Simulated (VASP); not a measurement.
A run of VASP 6.6.1 is set up as follows.

File INCAR:

```
PREC = Accurate ; ENCUT = 690
EDIFF = 1E-6 ; ISMEAR = 0
SIGMA = 0.1 ; LREAL = F
LASPH = T ; NELM = 300
ALGO = All ; ISIF = 2
LWAVE = F ; LCHARG = T
GGA = PE ; LVHAR = T
NBANDS = 38 ; GGA_COMPAT = F
LMAXMIX = 6 ; ISEARCH = 1
KPAR = 4
```

File KPOINTS:

```
regular mesh
0
Gamma
  6 6 2
```

POSCAR

```
NdAg3Sb2
1.0
    3.6110300200      0.0000000000      0.0000000000
    0.0000000000      3.6110300200      0.0000000000
    0.0000000000      0.0000000000     10.7959262000
Nd Ag Sb
1 3 2
Direct
    0.0000000000      0.0000000000      0.0000000000
    0.5000000000      0.5000000000      0.1837450000
    0.5000000000      0.5000000000      0.5000000000
    0.5000000000      0.5000000000      0.8162550000
    0.0000000000      0.0000000000      0.3342649900
    0.0000000000      0.0000000000      0.6657350100
```

Potentials or basis: VASP PAW PBE potentials, release 64 (Nd, Ag, Sb).

Launch:

```console
$ cat potpaw_PBE.64/Nd/POTCAR potpaw_PBE.64/Ag/POTCAR potpaw_PBE.64/Sb/POTCAR > POTCAR
$ mpirun -np 4 vasp_std > vasp.out
```

(1) Estimate the largest force.

(2) Estimate the pressure.

(3) Estimate the band gap on the k mesh.

Results:

(1) 0.168 eV/Å.

(2) -0.1 GPa.

(3) zero (an odd number of electrons rules out a gap without spin polarisation).

Caveat: spin-orbit coupling is left out, which moves the levels of the heavy elements; semilocal functionals describe open f shells poorly, which spoils levels, moments and volumes.

Run time: the PBE single point behind this (6 atoms in its input) needed 6 min on 4 MPI ranks of Intel Xeon Platinum 8259CL (Skylake/Cascade Lake). The host was shared, so the time is rough.
